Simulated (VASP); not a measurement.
# NiRu in VASP: settings compared

The runs below take NiRu through single point, with PBE, PBE+D3(BJ).

Everything below comes from runs of VASP 6.6.1. Logs are shortened: lines on timing, memory, paths and dates and some standing lists are left out, and cuts for length are marked.

**1. The cell of the first run**

The typed cell holds 4 atoms: a = 3.783 Å, b = 3.783 Å, c = 4.731 Å, α = 90.00°, β = 90.00°, γ = 120.00°.

**2. Single point, PBE**

INCAR reads:

```
  PREC = Accurate
  ENCUT = 600
  EDIFF = 1E-6
  ISMEAR = -1
  SIGMA = 0.0774
  LREAL = F
  LASPH = T
  NELM = 120
  ALGO = Normal
  ISIF = 2
  LWAVE = F
  LCHARG = F
  GGA = PE
  NBANDS = 32
  GGA_COMPAT = F
```

KPOINTS reads:

```
regular mesh
0
Gamma
  6 6 4
```

POSCAR reads:

```
NiRu
1.0
    3.7831940000      0.0000000000      0.0000000000
   -1.8915970000      3.2763430000      0.0000000000
    0.0000000000      0.0000000000      4.7311290000
Ru Ni
2 2
Direct
    0.3333000000      0.6667000000      0.2500000000
    0.6666000000      0.3333000000      0.7500000000
    0.0000000000      0.0000000000      0.0000000000
    0.0000000000      0.0000000000      0.5000000000
```

Potentials or basis: VASP PAW PBE potentials, release 64 (Ru_pv, Ni).

The run is started by

```bash
cat potpaw_PBE.64/Ru_pv/POTCAR potpaw_PBE.64/Ni/POTCAR > POTCAR
mpirun -np 1 vasp_std > vasp.out
```

OUTCAR:

```text
PREC = Accurate
   ENCUT = 600
   EDIFF = 1E-6
   ISMEAR = -1
   LREAL = F
   LASPH = T
   NELM = 120
   ISIF = 2
   GGA = PE

 ion  position               nearest neighbor table
   1  0.333  0.667  0.250-   3 2.48   4 2.48   3 2.48   4 2.48   3 2.48   4 2.48   2 3.22   2 3.22
                             2 3.22   2 3.22   2 3.22   2 3.22
   2  0.667  0.333  0.750-   3 2.48   4 2.48   3 2.48   4 2.48   3 2.48   4 2.48   1 3.22   1 3.22
                             1 3.22   1 3.22   1 3.22   1 3.22
   3  0.000  0.000  0.000-   4 2.37   4 2.37   2 2.48   1 2.48   1 2.48   2 2.48   2 2.48   1 2.48

   4  0.000  0.000  0.500-   3 2.37   3 2.37   2 2.48   1 2.48   1 2.48   2 2.48   2 2.48   1 2.48

  LATTYP: Found a hexagonal cell.
 ALAT       =     3.7831940000
 C/A-ratio  =     1.2505647345

  Lattice vectors:

 A1 = (   3.7831940000,   0.0000000000,   0.0000000000)
 A2 = (  -1.8915970000,   3.2763430000,   0.0000000000)
 A3 = (   0.0000000000,   0.0000000000,   4.7311290000)

Analysis of symmetry for initial positions (statically):
=====================================================================
 Subroutine PRICEL returns:
 Original cell was already a primitive cell.

 Routine SETGRP: Setting up the symmetry group for a
 hexagonal supercell.

 Subroutine GETGRP returns: Found  4 space group operations
 (whereof  2 operations were pure point group operations)
 out of a pool of 24 trial point group operations.

The static configuration has the point symmetry C_2 .
 The point group associated with its full space group is C_2v.

Analysis of symmetry for dynamics (positions and initial velocities):
=====================================================================
 Subroutine PRICEL returns:
 Original cell was already a primitive cell.

 Routine SETGRP: Setting up the symmetry group for a
 hexagonal supercell.

 Subroutine GETGRP returns: Found  4 space group operations
 (whereof  2 operations were pure point group operations)
 out of a pool of 24 trial point group operations.

The dynamic configuration has the point symmetry C_2 .
 The point group associated with its full space group is C_2v.

 Subroutine INISYM returns: Found  4 space group operations
 (whereof  2 operations are pure point group operations),
 and found     1 'primitive' translations

----------------------------------------------------------------------------------------

                                     Primitive cell

  volume of cell :      58.6425

  direct lattice vectors                    reciprocal lattice vectors
     3.783194000  0.000000000  0.000000000     0.264326915  0.152609174  0.000000000
    -1.891597000  3.276343000  0.000000000     0.000000000  0.305218349  0.000000000
     0.000000000  0.000000000  4.731129000     0.000000000  0.000000000  0.211366040

  length of vectors
     3.783194000  3.783194770  4.731129000     0.305218411  0.305218349  0.211366040

  position of ions in fractional coordinates (direct lattice)
     0.333300000  0.666700000  0.250000000
     0.666600000  0.333300000  0.750000000
     0.000000000  0.000000000  0.000000000
     0.000000000  0.000000000  0.500000000

  ion indices of the primitive-cell ions
   primitive index   ion index
                 1           1
                 2           2
                 3           3
                 4           4

----------------------------------------------------------------------------------------

 KPOINTS: regular mesh

Automatic generation of k-mesh.
 Grid dimensions read from file:
 generate k-points for:    6    6    4

 Generating k-lattice:

  Cartesian coordinates                     Fractional coordinates (reciprocal lattice)
     0.044054486  0.025434862  0.000000000     0.166666667  0.000000000  0.000000000
     0.000000000  0.050869725  0.000000000     0.000000000  0.166666667  0.000000000
     0.000000000  0.000000000  0.052841510     0.000000000  0.000000000  0.250000000

  Length of vectors
     0.050869735  0.050869725  0.052841510

  Shift w.r.t. Gamma in fractional coordinates (k-lattice)
     0.000000000  0.000000000  0.000000000

 Subroutine IBZKPT returns following result:
 ===========================================

 Found     39 irreducible k-points:

 Following reciprocal coordinates:
            Coordinates               Weight
  0.000000  0.000000  0.000000      1.000000
  0.166667  0.000000  0.000000      4.000000
  0.000000  0.166667  0.000000      2.000000
  0.333333  0.000000  0.000000      4.000000
  0.000000  0.333333  0.000000      2.000000
  0.500000  0.000000  0.000000      2.000000
[... 16 lines left out ...]
  0.333333  0.166667  0.250000      8.000000
 -0.166667  0.500000  0.250000      8.000000
 [... further k-points ...]
   k-points           NKPTS =     39   k-points in BZ     NKDIM =     39   number of bands    NBANDS=     32
   number of dos      NEDOS =    301   number of ions     NIONS =      4
   total plane-waves  NPLWV =  36000
   dimension x,y,z NGX =    30 NGY =   30 NGZ =   40
   dimension x,y,z NGXF=    60 NGYF=   60 NGZF=   80
   ions per type =               2   2
   NGX,Y,Z   is equivalent  to a cutoff of  13.18, 13.18, 14.06 a.u.
   NGXF,Y,Z  is equivalent  to a cutoff of  26.37, 26.37, 28.11 a.u.
 SYSTEM =  unknown system
   PREC   = accura    normal or accurate (medium, high low for compatibility)
   ISTART =      0    job   : 0-new  1-cont  2-samecut
   ICHARG =      2    charge: 1-file 2-atom 10-const
   ISPIN  =      1    spin polarized calculation?
   LNONCOLLINEAR =      F non collinear calculations
   LSORBIT =      F    spin-orbit coupling
   LASPH  =      T    aspherical Exc in radial PAW
   ENCUT  =  600.0 eV  44.10 Ry    6.64 a.u.   7.56  7.56  9.45*2*pi/ulx,y,z
   NELM   =    120;   NELMIN=  2; NELMDL= -5     # of ELM steps
   EDIFF  = 0.1E-05   stopping-criterion for ELM
   LREAL  =      F    real-space projection
   EDIFFG = 0.1E-04   stopping-criterion for IOM
   NSW    =      0    number of steps for IOM
   IBRION =     -1    ionic relax: 0-MD 1-quasi-New 2-CG
   NFREE  =      0    steps in history (QN), initial steepest desc. (CG)
   ISIF   =      2    stress and relaxation
   ISYM   =      2    0-nonsym 1-usesym 2-fastsym
   POTIM  = 0.5000    time-step for ionic-motion
   TEBEG  =    0.0;   TEEND  =   0.0 temperature during run
   PSTRESS=    0.0 pullay stress
   NELECT =      48.0000    total number of electrons
   NUPDOWN=      -1.0000    fix difference up-down
   EMIN   =  10.00;   EMAX   =-10.00  energy-range for DOS
   EFERMI =   0.00;   METHOD = LEGACY
   ISMEAR =    -1;   SIGMA  =   0.08  broadening in eV -4-tet -1-fermi 0-gaus
   EFERMI_NEDOS =   21; number of points for ismear=-14 and -15
   IALGO  =     38    algorithm
   IMIX   =      4    mixing-type and parameters
     AMIX     =   0.40;   BMIX     =  1.00
     AMIX_MAG =   1.60;   BMIX_MAG =  1.00
  volume/ion in A,a.u.               =      14.66        98.93
  Fermi-wavevector in a.u.,A,eV,Ry     =   1.531385  2.893898 31.907557  2.345139
  Thomas-Fermi vector in A             =   2.638737
   LORBIT       =      0    0 simple, 1 ext, 2 COOP (PROOUT), +10 PAW based schemes
   GGA     = PE    functional components
   LHFCALC =     F    Hartree Fock is set to
   AEXX    =    0.0000 exact exchange contribution
   IVDW    =     0    specifies the selected vdW correction
   LEPSILON=     F    determine dielectric tensor
   LRPA    =     F    only Hartree local field effects (RPA)
 non-spin polarized calculation
  energy-cutoff  :      600.00
  volume of cell :       58.64
 maximum number of plane-waves:      1981
   NGX = 15   NGY = 15   NGZ = 19

 number of electron      48.0000002 magnetization

 Free energy of the ion-electron system (eV)
  ---------------------------------------------------
  ext. energy  EPLUGINS =         0.00000000
  ---------------------------------------------------
  free energy    TOTEN  =       -26.01215388 eV

  energy without entropy =      -25.82252924  energy(sigma->0) =      -25.91734156

 E-fermi :   8.5415     XC(G=0): -12.5293

 val. band max:        8.5170175577   @ k =   0.0000   0.0000   0.0000
 cond. band min:       8.5876286599   @ k =   0.3333   0.0000   0.2500
 fundamental gap:      0.0706111022
 Fermi energy:         8.5415229745

 k-point     1 :       0.0000    0.0000    0.0000
  band No.  band energies     occupation
      1     -33.9817      2.00000
      2     -33.9816      2.00000
      3     -33.9380      2.00000
      4     -33.9380      2.00000
      5     -33.8332      2.00000
      6     -33.7067      2.00000
[... 24 lines left out ...]
     31      18.4291      0.00000
     32      19.1673      0.00000

 k-point     2 :       0.1667    0.0000    0.0000
  band No.  band energies     occupation
      1     -33.9835      2.00000
      2     -33.9828      2.00000
      3     -33.9456      2.00000
      4     -33.9383      2.00000
      5     -33.8248      2.00000
      6     -33.7140      2.00000
[... 24 lines left out ...]
     31      15.8733      0.00000
     32      19.1338      0.00000

 k-point     3 :       0.0000    0.1667    0.0000
  band No.  band energies     occupation
      1     -33.9836      2.00000
      2     -33.9828      2.00000
      3     -33.9455      2.00000
      4     -33.9383      2.00000
      5     -33.8248      2.00000
      6     -33.7140      2.00000
[... 24 lines left out ...]
     31      15.8732      0.00000
     32      19.1340      0.00000

 k-point     4 :       0.3333    0.0000    0.0000
  band No.  band energies     occupation
      1     -33.9883      2.00000
      2     -33.9873      2.00000
      3     -33.9573      2.00000
      4     -33.9388      2.00000
      5     -33.8038      2.00000
      6     -33.7329      2.00000
[... 24 lines left out ...]
     31      13.3159      0.00000
     32      18.3801      0.00000

 k-point     5 :       0.0000    0.3333    0.0000
  band No.  band energies     occupation
      1     -33.9883      2.00000
      2     -33.9873      2.00000
      3     -33.9572      2.00000
      4     -33.9388      2.00000
      5     -33.8038      2.00000
      6     -33.7329      2.00000
[... 584 lines left out ...]
     31      15.2777      0.00000
     32      17.6068      0.00000

 k-point    22 :      -0.3333    0.1667    0.2500
  band No.  band energies     occupation
      1     -33.9831      2.00000
      2     -33.9816      2.00000
      3     -33.9617      2.00000
      4     -33.9461      2.00000
      5     -33.7945      2.00000
      6     -33.7367      2.00000
[... 24 lines left out ...]
     31      15.2774      0.00000
     32      17.6067      0.00000

 k-point    23 :       0.3333    0.1667    0.2500
  band No.  band energies     occupation
      1     -33.9924      2.00000
      2     -33.9813      2.00000
      3     -33.9700      2.00000
      4     -33.9475      2.00000
      5     -33.7773      2.00000
      6     -33.7494      2.00000
[... 24 lines left out ...]
     31      13.7587      0.00000
     32      16.6068      0.00000

 k-point    24 :      -0.1667    0.5000    0.2500
  band No.  band energies     occupation
      1     -33.9924      2.00000
      2     -33.9813      2.00000
      3     -33.9700      2.00000
      4     -33.9476      2.00000
      5     -33.7773      2.00000
      6     -33.7494      2.00000
[... 24 lines left out ...]
     31      13.7589      0.00000
     32      16.6067      0.00000

 [... further k-points ...]
[... 5 lines left out ...]
  --------------------------------------------------------------------------------------
  -------------------------------------------------------------------------------------
  Total       -2.2421358     -2.2471037     -3.7917895      0.0000000      0.0000000      0.0000000
  in kB      -61.2575644    -61.3932931   -103.5957724      0.0000000      0.0000000      0.0000000
  external PRESSURE =     -75.4155433 kB  Pullay stress =       0.0000000 kB

 VOLUME and BASIS-vectors are now :
 -----------------------------------------------------------------------------
  energy-cutoff  :      600.00
  volume of cell :       58.64
      direct lattice vectors                 reciprocal lattice vectors
     3.783194000  0.000000000  0.000000000     0.264326915  0.152609174  0.000000000
    -1.891597000  3.276343000  0.000000000     0.000000000  0.305218349  0.000000000
     0.000000000  0.000000000  4.731129000     0.000000000  0.000000000  0.211366040

 POSITION                                       TOTAL-FORCE (eV/Angst)
 -----------------------------------------------------------------------------------
     -0.00019      2.18434      1.18278         0.001530     -0.000801      0.000000
      1.89141      1.09201      3.54835         0.001530      0.000801     -0.000000
      0.00000      0.00000      0.00000        -0.001530      0.000000      0.000000
      0.00000      0.00000      2.36556        -0.001530      0.000000      0.000000
 -----------------------------------------------------------------------------------
    total drift:                                0.000010      0.000000      0.000000

  FREE ENERGIE OF THE ION-ELECTRON SYSTEM (eV)
  ---------------------------------------------------
  free  energy   TOTEN  =       -26.0121538802 eV

  energy  without entropy=      -25.8225292369  energy(sigma->0) =      -25.91734156
```

It took 96 s on 1 thread of Intel Xeon (Emerald Rapids), shared host; peak memory 0.23 GiB.

Results:

| Item | Value |
| --- | --- |
| Free energy | -26.0122 eV |
| Pressure | -7.5 GPa |
| Band gap on the k mesh | zero (bands 24 and 25 overlap by 0.51 eV) |

Stress tensor (GPa, compression positive):
```
 -6.13   0.00   0.00
  0.00  -6.14   0.00
  0.00   0.00 -10.36
```

Caveat: the cell stands under tension.

(Continued in part 2 of 2.)

The gap in the log of VASP goes by the Fermi energy; the results here count the filled bands.